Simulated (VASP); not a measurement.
# InGa3P4 (P-43m) in VASP: notebook

The runs below take InGa3P4 through single point, relaxation of cell and atoms, with PBEsol.

All numbers are computed with VASP 6.6.1; they aren't measurements. Logs are shortened: lines on timing, memory, paths and dates and some standing lists are left out, and cuts for length are marked.

### 1 The cell of the first run

The structure is cubic, space group P-43m (No. 215). The conventional cell has a = 5.554 Å, b = 5.554 Å, c = 5.554 Å, α = 90.00°, β = 90.00°, γ = 90.00°. Within 3.3 Å of In (site symmetry -43m) lie 4 P at 2.50 Å. Ga (site symmetry -42m) has 4 P at 2.37 Å within 3.1 Å. P (site symmetry 3m) has 3 Ga at 2.37 Å and 1 In at 2.50 Å within 3.1 Å.

### 2 Single point, PBEsol

Input file INCAR:

```
SYSTEM = InGa3P4
ALGO     = Normal         ! electronic algorithm
EDIFF    = 1E-7           ! SCF threshold, eV
ENCUT    = 520            ! plane-wave cutoff, eV
GGA      = PS             ! functional
ISIF     = 2              ! what is computed and relaxed
ISMEAR   = 0              ! smearing method
LASPH    = .True.         ! aspherical terms in the spheres
LCHARG   = .False.        ! write CHGCAR
LREAL    = .False.        ! projectors in reciprocal space
LWAVE    = .False.        ! write WAVECAR
NBANDS   = 46             ! bands
NELM     = 100            ! most SCF steps
PREC     = Accurate       ! precision mode
SIGMA    = 0.1            ! smearing width, eV
```

Input file KPOINTS:

```
k-points
0
Gamma
  4 4 4
  0 0 0
```

Input file POSCAR:

```
InGa3P4
1.0
    5.5540374864      0.0000000000      0.0000000000
    0.0000000000     -5.5540374864      0.0000000000
    0.0000000000      0.0000000000     -5.5540374864
In Ga P
1 3 4
Direct
    0.0000000000      0.5000000000      0.5000000000
    0.5000000000      0.0000000000      0.5000000000
    0.5000000000      0.5000000000      0.0000000000
    0.0000000000      0.0000000000      0.0000000000
    0.2603397479      0.2396602521      0.2396602521
    0.7396602521      0.7603397479      0.2396602521
    0.7396602521      0.2396602521      0.7603397479
    0.2603397479      0.7603397479      0.7603397479
```

Potentials or basis: VASP PAW PBE potentials, release 64 (In_d, Ga_d, P).

Started as:

```console
$ cat potpaw_PBE.64/In_d/POTCAR potpaw_PBE.64/Ga_d/POTCAR potpaw_PBE.64/P/POTCAR > POTCAR
$ mpirun -np 1 vasp_std > vasp.out
```

OUTCAR:

```text
SYSTEM = InGa3P4
   EDIFF = 1E-7
   ENCUT = 520
   GGA = PS
   ISIF = 2
   ISMEAR = 0
   LASPH = .True.
   LREAL = .False.
   NELM = 100
   PREC = Accurate

 ion  position               nearest neighbor table
   1  0.000  0.500  0.500-   5 2.50   6 2.50   7 2.50   8 2.50
   2  0.500  0.000  0.500-   5 2.37   6 2.37   7 2.37   8 2.37
   3  0.500  0.500  0.000-   5 2.37   6 2.37   7 2.37   8 2.37
   4  0.000  0.000  0.000-   5 2.37   6 2.37   7 2.37   8 2.37
   5  0.260  0.240  0.240-   2 2.37   3 2.37   4 2.37   1 2.50
   6  0.740  0.760  0.240-   2 2.37   3 2.37   4 2.37   1 2.50
   7  0.740  0.240  0.760-   2 2.37   3 2.37   4 2.37   1 2.50
   8  0.260  0.760  0.760-   2 2.37   3 2.37   4 2.37   1 2.50

  LATTYP: Found a simple cubic cell.
 ALAT       =     5.5540374864

  Lattice vectors:

 A1 = (   5.5540374864,   0.0000000000,   0.0000000000)
 A2 = (   0.0000000000,  -5.5540374864,   0.0000000000)
 A3 = (   0.0000000000,   0.0000000000,  -5.5540374864)

Analysis of symmetry for initial positions (statically):
=====================================================================
 Subroutine PRICEL returns:
 Original cell was already a primitive cell.

 Routine SETGRP: Setting up the symmetry group for a
 simple cubic supercell.

 Subroutine GETGRP returns: Found 24 space group operations
 (whereof  8 operations were pure point group operations)
 out of a pool of 48 trial point group operations.

The static configuration has the point symmetry D_2d.
 The point group associated with its full space group is T_d .

Analysis of symmetry for dynamics (positions and initial velocities):
=====================================================================
 Subroutine PRICEL returns:
 Original cell was already a primitive cell.

 Routine SETGRP: Setting up the symmetry group for a
 simple cubic supercell.

 Subroutine GETGRP returns: Found 24 space group operations
 (whereof  8 operations were pure point group operations)
 out of a pool of 48 trial point group operations.

The dynamic configuration has the point symmetry D_2d.
 The point group associated with its full space group is T_d .

 Subroutine INISYM returns: Found 24 space group operations
 (whereof  8 operations are pure point group operations),
 and found     1 'primitive' translations

[... 92 lines left out ...]
   LREAL  =      F    real-space projection
   EDIFFG = 0.1E-05   stopping-criterion for IOM
   NSW    =      0    number of steps for IOM
   IBRION =     -1    ionic relax: 0-MD 1-quasi-New 2-CG
   NFREE  =      0    steps in history (QN), initial steepest desc. (CG)
   ISIF   =      2    stress and relaxation
   ISYM   =      2    0-nonsym 1-usesym 2-fastsym
   POTIM  = 0.5000    time-step for ionic-motion
   TEBEG  =    0.0;   TEEND  =   0.0 temperature during run
   PSTRESS=    0.0 pullay stress
   NELECT =      72.0000    total number of electrons
   NUPDOWN=      -1.0000    fix difference up-down
   EMIN   =  10.00;   EMAX   =-10.00  energy-range for DOS
   EFERMI =   0.00;   METHOD = LEGACY
   ISMEAR =     0;   SIGMA  =   0.10  broadening in eV -4-tet -1-fermi 0-gaus
   EFERMI_NEDOS =   21; number of points for ismear=-14 and -15
   IALGO  =     38    algorithm
   IMIX   =      4    mixing-type and parameters
     AMIX     =   0.40;   BMIX     =  1.00
     AMIX_MAG =   1.60;   BMIX_MAG =  1.00
  volume/ion in A,a.u.               =      21.42       144.52
  Fermi-wavevector in a.u.,A,eV,Ry     =   1.226244  2.317265 20.458728  1.503674
  Thomas-Fermi vector in A             =   2.361252
   LORBIT       =      0    0 simple, 1 ext, 2 COOP (PROOUT), +10 PAW based schemes
   GGA     = PS    functional components
   LHFCALC =     F    Hartree Fock is set to
   AEXX    =    0.0000 exact exchange contribution
   IVDW    =     0    specifies the selected vdW correction
   LEPSILON=     F    determine dielectric tensor
   LRPA    =     F    only Hartree local field effects (RPA)
 non-spin polarized calculation
 Gauss-broadening in eV      SIGMA  =   0.10
  energy-cutoff  :      520.00
  volume of cell :      171.33
 maximum number of plane-waves:      4645
 NGX is ok and might be reduce to    42
   NGX = 21   NGY = 21   NGZ = 21

 number of electron      71.9999991 magnetization

 Free energy of the ion-electron system (eV)
  ---------------------------------------------------
  ext. energy  EPLUGINS =         0.00000000
  ---------------------------------------------------
  free energy    TOTEN  =       -38.74688116 eV

  energy without entropy =      -38.74688116  energy(sigma->0) =      -38.74688116

 E-fermi :   5.2311     XC(G=0):  -9.8828

 val. band max:        4.7508672428   @ k =   0.0000   0.0000   0.0000
 cond. band min:       5.9018041219   @ k =   0.0000   0.0000   0.0000
 fundamental gap:      1.1509368791
 Fermi energy:         5.2311173837

 k-point     1 :       0.0000    0.0000    0.0000
  band No.  band energies     occupation
      1      -9.9084      2.00000
      2      -9.9084      2.00000
      3      -9.9084      2.00000
      4      -9.8065      2.00000
      5      -9.8065      2.00000
      6      -9.8065      2.00000
[... 479 lines left out ...]
     45       9.5295      0.00000
     46       9.5579      0.00000

------------------------ aborting loop because EDIFF is reached ----------------------------------------

  FORCE on cell =-STRESS in cart. coord.  units (eV):
  Direction    XX          YY          ZZ          XY          YZ          ZX
  --------------------------------------------------------------------------------------
  -------------------------------------------------------------------------------------
  Total       -0.2805345     -0.2805345     -0.2805345      0.0000000      0.0000000     -0.0000000
  in kB       -2.6234356     -2.6234356     -2.6234356      0.0000000      0.0000000     -0.0000000
  external PRESSURE =      -2.6234356 kB  Pullay stress =       0.0000000 kB

 VOLUME and BASIS-vectors are now :
 -----------------------------------------------------------------------------
  energy-cutoff  :      520.00
  volume of cell :      171.33
      direct lattice vectors                 reciprocal lattice vectors
     5.554037486  0.000000000  0.000000000     0.180049199  0.000000000  0.000000000
     0.000000000 -5.554037486  0.000000000     0.000000000 -0.180049199  0.000000000
     0.000000000  0.000000000 -5.554037486     0.000000000  0.000000000 -0.180049199

 POSITION                                       TOTAL-FORCE (eV/Angst)
 -----------------------------------------------------------------------------------
      0.00000     -2.77702     -2.77702         0.000000     -0.000000      0.000000
      2.77702      0.00000     -2.77702         0.000000     -0.000000      0.000000
      2.77702     -2.77702      0.00000         0.000000     -0.000000      0.000000
      0.00000      0.00000      0.00000         0.000000     -0.000000      0.000000
      1.44594     -1.33108     -1.33108        -0.012962     -0.012962     -0.012962
      4.10810     -4.22296     -1.33108         0.012962      0.012962     -0.012962
      4.10810     -1.33108     -4.22296         0.012962     -0.012962      0.012962
      1.44594     -4.22296     -4.22296        -0.012962      0.012962      0.012962
 -----------------------------------------------------------------------------------
    total drift:                                0.000000     -0.000000      0.000000

  FREE ENERGIE OF THE ION-ELECTRON SYSTEM (eV)
  ---------------------------------------------------
  free  energy   TOTEN  =       -38.7468811646 eV

  energy  without entropy=      -38.7468811646  energy(sigma->0) =      -38.74688116
```

OSZICAR:

```text
N       E                     dE             d eps       ncg     rms          rms(c)
DAV:   1     0.659952698082E+03    0.65995E+03   -0.32734E+04   990   0.218E+03
DAV:   2     0.711108108702E+02   -0.58884E+03   -0.56717E+03   982   0.584E+02
DAV:   3    -0.330741989129E+02   -0.10419E+03   -0.10107E+03  1038   0.192E+02
DAV:   4    -0.398542925046E+02   -0.67801E+01   -0.67357E+01  1194   0.479E+01
DAV:   5    -0.400123326760E+02   -0.15804E+00   -0.15790E+00  1334   0.784E+00    0.953E+00
DAV:   6    -0.388890123776E+02    0.11233E+01   -0.20519E+00  1362   0.168E+01    0.547E+00
DAV:   7    -0.387561097483E+02    0.13290E+00   -0.92393E-01  1258   0.463E+00    0.188E+00
DAV:   8    -0.387481576093E+02    0.79521E-02   -0.17007E-01  1244   0.418E+00    0.628E-01
DAV:   9    -0.387464298705E+02    0.17277E-02   -0.22840E-02  1290   0.208E+00    0.326E-01
DAV:  10    -0.387467794370E+02   -0.34957E-03   -0.33695E-03  1276   0.487E-01    0.225E-01
DAV:  11    -0.387469179754E+02   -0.13854E-03   -0.58844E-04  1192   0.127E-01    0.100E-01
DAV:  12    -0.387468776719E+02    0.40303E-04   -0.17861E-04  1258   0.105E-01    0.525E-02
DAV:  13    -0.387468831936E+02   -0.55217E-05   -0.27326E-05  1084   0.275E-02    0.192E-02
DAV:  14    -0.387468809536E+02    0.22400E-05   -0.79032E-06  1418   0.166E-02    0.102E-02
DAV:  15    -0.387468811248E+02   -0.17117E-06   -0.87191E-07  1032   0.498E-03    0.241E-03
DAV:  16    -0.387468811646E+02   -0.39847E-07   -0.75072E-08   622   0.256E-03
   1 F= -.38746881E+02 E0= -.38746881E+02  d E =-.254559E-12
```

stdout:

```text
POSCAR found type information on POSCAR InGaP
 POSCAR found :  3 types and       8 ions
 scaLAPACK will be used
 -----------------------------------------------------------------------------
|                                                                             |
|                                                                             |
|     You enforced a specific xc type in the INCAR file but a different       |
|     I HOPE YOU KNOW WHAT YOU ARE DOING!                                     |
|                                                                             |
 -----------------------------------------------------------------------------

 LDA part: xc-table for (Slater+PW92), standard interpolation
 POSCAR, INCAR and KPOINTS ok, starting setup
 FFT: planning ... GRIDC
 FFT: planning ... GRID_SOFT
 FFT: planning ... GRID
 WAVECAR not read
 entering main loop
```

It took 85 s on 1 thread of Intel Xeon Platinum 8259CL at 2.50GHz (Skylake/Cascade Lake), shared host; peak memory 0.29 GiB.

Results:

```yaml
Free_energy: -38.7469 eV
Pressure: -0.3 GPa
Largest_force: 0.022 eV/Å
Band_gap_on_the_k_mesh: 1.15 eV
```

Forces in eV/Å, atoms in the order of the input:
```
In   0.000  0.000  0.000
Ga   0.000  0.000  0.000
Ga   0.000  0.000  0.000
Ga   0.000  0.000  0.000
P   -0.013 -0.013 -0.013
P    0.013  0.013 -0.013
P    0.013 -0.013  0.013
P   -0.013  0.013  0.013
```

Caveat: the PAW data sets were made with another functional, which shifts forces and pressure a little; spin-orbit coupling is left out, which moves the levels of the heavy elements. A k mesh can miss the band edges.

### 3 Relaxation of cell and atoms, PBEsol

Input file INCAR:

```
SYSTEM = InGa3P4
PREC     = Accurate       ! precision mode
ENCUT    = 600            ! plane-wave cutoff, eV
EDIFF    = 1E-6           ! SCF threshold, eV
ISMEAR   = 0              ! smearing method
SIGMA    = 0.1            ! smearing width, eV
LREAL    = .FALSE.        ! projectors in reciprocal space
LASPH    = .TRUE.         ! aspherical terms in the spheres
NELM     = 80             ! most SCF steps
ALGO     = Normal         ! electronic algorithm
ISIF     = 3              ! what is computed and relaxed
LWAVE    = .FALSE.        ! write WAVECAR
LCHARG   = .FALSE.        ! write CHGCAR
GGA      = PS             ! functional
IBRION   = 2              ! ionic algorithm
NSW      = 100            ! ionic steps
EDIFFG   = -0.05          ! ionic threshold
```

Input file KPOINTS:

```
regular mesh
0
G
  4 4 4
  0 0 0
```

Input file POSCAR:

```
InGa3P4
1.0
    5.5531250000      0.0000000000      0.0000000000
    0.0000000000     -5.5531250000      0.0000000000
    0.0000000000      0.0000000000     -5.5531250000
In Ga P
1 3 4
Direct
    0.0000000000      0.5000000000      0.5000000000
    0.5000000000      0.0000000000      0.5000000000
    0.5000000000      0.5000000000      0.0000000000
    0.0000000000      0.0000000000      0.0000000000
    0.2500000000      0.2500000000      0.2500000000
    0.7500000000      0.7500000000      0.2500000000
    0.7500000000      0.2500000000      0.7500000000
    0.2500000000      0.7500000000      0.7500000000
```

Potentials or basis: VASP PAW PBE potentials, release 64 (In_d, Ga_d, P).

Started as:

```console
$ cat potpaw_PBE.64/In_d/POTCAR potpaw_PBE.64/Ga_d/POTCAR potpaw_PBE.64/P/POTCAR > POTCAR
$ mpirun -np 1 vasp_std > vasp.out
```

It took 5 min on 1 thread of Intel Xeon Platinum 8259CL at 2.50GHz (Skylake/Cascade Lake), shared host; peak memory 0.38 GiB.

Results (log left out):

```yaml
Free_energy: -38.7476 eV
Relaxed_volume: 21.35 Å³/atom
Relaxed_cell: a = 5.548 Å, b = 5.548 Å, c = 5.548 Å, α = 90.00°, β = 90.00°, γ = 90.00°
Space_group_after_relaxing_to_0.1_Å: P-43m (No. 215)
Energy_gained_by_relaxing: 37.3 meV/atom
Ionic_steps: 5
Pressure_after_relaxing: 0.0 GPa
Band_gap_on_the_k_mesh: 1.17 eV
```

Step by step:
| step | energy change (eV) | largest force (eV/Å) | pressure (GPa) | volume (Å³) |
| --- | --- | --- | --- | --- |
| 1 | 0.0000 | 1.5794 | 0.60 | 171.24 |
| 2 | -0.2770 | 0.3019 | -1.02 | 173.25 |
| 3 | -0.2858 | 0.0554 | -1.31 | 173.69 |
| 4 | -0.2945 | 0.0438 | 0.73 | 169.21 |
| 5 | -0.2982 | 0.0070 | 0.01 | 170.81 |

Final structure:
```yaml
crystal:
  lattice:
    - [5.54839, 0.00000, 0.00000]
    - [0.00000, -5.54839, 0.00000]
    - [0.00000, 0.00000, -5.54839]
  atoms:
    - { symbol: In, position: [0.00000, 0.50000, 0.50000] }
    - { symbol: Ga, position: [0.50000, 0.00000, 0.50000] }
    - { symbol: Ga, position: [0.50000, 0.50000, 0.00000] }
    - { symbol: Ga, position: [0.00000, 0.00000, 0.00000] }
    - { symbol: P, position: [0.26025, 0.23975, 0.23975] }
    - { symbol: P, position: [0.73975, 0.76025, 0.23975] }
    - { symbol: P, position: [0.73975, 0.23975, 0.76025] }
    - { symbol: P, position: [0.26025, 0.76025, 0.76025] }
```

Levels at points of the mesh, in eV from the valence-band top:
```
           k point  band 33  band 34  band 35  band 36  band 37  band 38  band 39  band 40
(0.00, 0.00, 0.00)    -2.57     0.00     0.00     0.00     1.17     1.57     1.57     1.57
(0.50, 0.00, 0.00)    -1.81    -1.81    -1.41    -1.41     2.12     2.12     3.34     3.63
(0.50, 0.50, 0.00)    -1.53    -1.17    -0.99    -0.99     2.75     2.75     3.31     3.35
(0.50, 0.50, 0.50)    -1.19    -0.80    -0.80    -0.80     1.37     1.37     1.37     1.93
```

Caveat: the PAW data sets were made with another functional, which shifts forces and pressure a little; spin-orbit coupling is left out, which moves the levels of the heavy elements. A k mesh can miss the band edges.
